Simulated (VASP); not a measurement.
A run of VASP 6.6.1:

INCAR

```
PREC = Accurate
ENCUT = 520
EDIFF = 1E-6
ISMEAR = 0
SIGMA = 0.1
LREAL = F
LASPH = T
NELM = 100
ALGO = Normal
ISIF = 2
LWAVE = F
LCHARG = F
LDIPOL = T
IDIPOL = 3
DIPOL = 0.5 0.5 0.500
GGA = PE
IVDW = 12
IBRION = 2
NSW = 60
EDIFFG = -0.01
```

Contents of KPOINTS:

```
regular mesh
0
Gamma
  15 15 1
```

Contents of POSCAR:

```
TaTeS
1.0
    3.7412127234      0.0000000000      0.0000000000
   -1.8706063617      3.2399852595      0.0000000000
    0.0000000000      0.0000000000     32.0000000000
Ta S Te
1 1 1
Direct
    0.0000000000      0.0000000000      0.5055223734
    0.3333333333      0.6666666667      0.5497338805
    0.6666666667      0.3333333333      0.4447437461
```

Potentials or basis: VASP PAW PBE potentials, release 64 (Ta_pv, S, Te).

Command:

```console
$ cat potpaw_PBE.64/Ta_pv/POTCAR potpaw_PBE.64/S/POTCAR potpaw_PBE.64/Te/POTCAR > POTCAR
$ mpirun -np 1 vasp_std > vasp.out
```

Hardware: 1 thread of Intel(R) Xeon(R) 6975P-C (Granite Rapids) (shared host).

Problem. How long does it take, and how much memory?

Solution. It took 5.1 min on 1 thread of Intel(R) Xeon(R) 6975P-C (Granite Rapids), with other jobs on the host, peak memory 0.63 GiB. Counts: scf iterations 51, k points 27, ion steps 5.
